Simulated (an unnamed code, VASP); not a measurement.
**Two plane-wave programs on HfNb3O3**

Contents of INCAR:

```
ALGO = Normal
EDIFF = 1E-7
EDIFFG = -0.01
ENCUT = 600
GGA = PE
GGA_COMPAT = F
IBRION = 2
ISIF = 3
ISMEAR = 0
LASPH = T
LCHARG = F
LREAL = F
LWAVE = F
NELM = 120
NELMIN = 4
NSW = 100
PREC = Accurate
SIGMA = 0.1
```

KPOINTS

```
k-points
0
Gamma
  8 8 8
```

File POSCAR:

```
HfNb3O3
1.0
    4.4315987642      0.0000000000      0.0000000000
    0.0000000000      4.4315987642      0.0000000000
    0.0000000000      0.0000000000      4.4315987642
Hf Nb O
1 3 3
Direct
    0.5000000000      0.5000000000      0.5000000000
    0.0000000000      0.5000000000      0.0000000000
    0.0000000000      0.0000000000      0.5000000000
    0.5000000000      0.0000000000      0.0000000000
    0.5000000000      0.0000000000      0.5000000000
    0.5000000000      0.5000000000      0.0000000000
    0.0000000000      0.5000000000      0.5000000000
```

Input for the unnamed code:

```yaml
crystal:
  lattice:
    - [4.4315987642, 0.0, 0.0]
    - [0.0, 4.4315987642, 0.0]
    - [0.0, 0.0, 4.4315987642]
  atoms:
    - { symbol: Hf, position: [0.5, 0.5, 0.5] }
    - { symbol: Nb, position: [0.0, 0.5, 0.0] }
    - { symbol: Nb, position: [0.0, 0.0, 0.5] }
    - { symbol: Nb, position: [0.5, 0.0, 0.0] }
    - { symbol: O, position: [0.5, 0.0, 0.5] }
    - { symbol: O, position: [0.5, 0.5, 0.0] }
    - { symbol: O, position: [0.0, 0.5, 0.5] }
basis:
  ecutwfc: 420
kpoints:
  mp_grid: { grid: [8, 8, 8] }
hamiltonian:
  xc: pbe
scf:
  occupations: { method: gaussian, width: 0.1 }
output:
  forces: true
  stress: true
  eigenvalues: true
relax:
  adjacent_minimum: "off"
  f_tol: 0.01
  max_steps: 80
  cell: { stress_tol: 0.05 }
```

Change from the starting cell: species swapped into the LiCu3O3 type (Pm-3m, No. 221).

Alike in both runs: task relaxation of cell and atoms; functional PBE; k mesh 8 × 8 × 8; occupations gaussian, width 0.1 eV; no spin polarisation.

|  | VASP | unnamed code |
| --- | --- | --- |
| version | VASP 6.6.1 | unnamed code |
| potentials or method | VASP PAW PBE potentials, release 64 (Hf_pv, Nb_sv, O) | scalar-relativistic, plane waves, PAW |
| plane-wave cutoff (eV) | 600 | 420 |
| valence electrons in the cell | 67 | 83 |

|  | VASP | unnamed code | unnamed code less VASP |
| --- | --- | --- | --- |
| gap on the k mesh at the Fermi level, each at its own relaxed structure (eV) | none | none | - |
| relaxed volume (Å³/atom) | 12.36 | 12.43 | +0.077 |
| relaxed length of the cell vector where the two differ most in proportion (Å) | 4.422 | 4.432 | +0.0092 |

A gap of «none» marks a metal or a gap that the smearing closes. VASP's potentials hold 67 valence electrons a cell and the unnamed code's 83, so a difference there can come from the potentials and not from the codes.

Neither program's run includes spin-orbit coupling.

How long it took:

|  | unnamed code | VASP |
| --- | --- | --- |
| wall time | 19 s | not given |
| run on | 1 thread | 1 core |
| processor | Intel Xeon at 2.7 GHz | virtual AMD Turin |
| launch command | `dft run input.yaml --threads 1 --pin off --max-ram 2560MiB --backend cpu --events-out ev --progress --plain --runs-dir out` | `mpirun -np 1 vasp_std > vasp.out` |

Each run was timed once on a host shared with other jobs, which can slow it. The unnamed code's time covers its whole relaxation, of 2 steps. The unnamed code was a development build. These times show the scale of the cost.
